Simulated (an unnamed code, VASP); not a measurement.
**One calculation of HfN, two programs**

File INCAR:

```
SYSTEM = HfN
PREC = Accurate
ENCUT = 520
EDIFF = 1E-6
ISMEAR = 0
SIGMA = 0.15
LREAL = .False.
LASPH = .True.
NELM = 60
ALGO = Normal
ISIF = 2
LWAVE = .False.
LCHARG = .False.
NBANDS = 14
```

File KPOINTS:

```
Automatic mesh
0
Gamma
  16 16 16
  0 0 0
```

POSCAR

```
HfN
1.0
    0.0000000000      2.4548220000      2.4548220000
    2.4548220000      0.0000000000      2.4548220000
    2.4548220000      2.4548220000      0.0000000000
Hf N
1 1
Direct
    0.0000000000      0.0000000000      0.0000000000
    0.8293767189      0.7235410937      0.7235410937
```

Input for the unnamed code:

```yaml
crystal:
  lattice:
    - [0.0, 2.454822, 2.454822]
    - [2.454822, 0.0, 2.454822]
    - [2.454822, 2.454822, 0.0]
  atoms:
    - { symbol: Hf, position: [0.0, 0.0, 0.0] }
    - { symbol: "N", position: [0.8293767189, 0.7235410937, 0.7235410937] }
basis:
  ecutwfc: 420
kpoints:
  mp_grid: { grid: [16, 16, 16] }
hamiltonian:
  xc: lda
scf:
  occupations: { method: gaussian, width: 0.15 }
output:
  forces: true
  stress: true
  eigenvalues: true
```

Change from the starting cell: all N atoms moved -0.225 Å, as atom 2 towards its neighbour atom 1 (Hf) at 2.126 Å.

Alike in both runs: task single point; functional LDA; k mesh 16 × 16 × 16; occupations gaussian, width 0.15 eV; no spin polarisation.

|  | VASP | unnamed code |
| --- | --- | --- |
| version | VASP 6.6.1 | unnamed code |
| potentials or method | VASP PAW LDA potentials, release 64 (Hf_pv, N) | scalar-relativistic, plane waves, PAW |
| plane-wave cutoff (eV) | 520 | 420 |
| valence electrons in the cell | 15 | 31 |

|  | VASP | unnamed code | unnamed code less VASP |
| --- | --- | --- | --- |
| gap on the k mesh at the Fermi level (eV) | none | none | - |
| pressure (GPa) | -6.0 | -5.7 | +0.23 |
| traceless stress, the component that is largest in VASP (GPa) | 4.51 | 4.52 | +0.006 |
| rms of the force components (eV/Å) | 1.008 | 1.007 | -0.0012 |

LDA's correlation is that of Perdew and Zunger in VASP and of Perdew and Wang (1992) in the unnamed code. Atom by atom the forces differ by 0.001 eV/Å (rms over components). A gap of «none» marks a metal or a gap that the smearing closes. VASP's potentials hold 15 valence electrons a cell and the unnamed code's 31, so a difference there can come from the potentials and not from the codes.

Neither program's run includes spin-orbit coupling.

Run times:

|  | unnamed code | VASP |
| --- | --- | --- |
| wall time | 20 s | not given |
| run on | 1 thread | 1 core |
| processor | Intel Xeon at 2.7 GHz | Intel Xeon Platinum 8259CL (Skylake/Cascade Lake) |
| launch command | `dft run input.yaml --threads 1 --pin off --max-ram 2560MiB --backend cpu --events-out ev --progress --plain --runs-dir out` | `mpirun -np 1 vasp_std > vasp.out` |

Each run was timed once on a shared host, so it is rough. A run may also have computed things that aren't shown. The unnamed code was a development build.
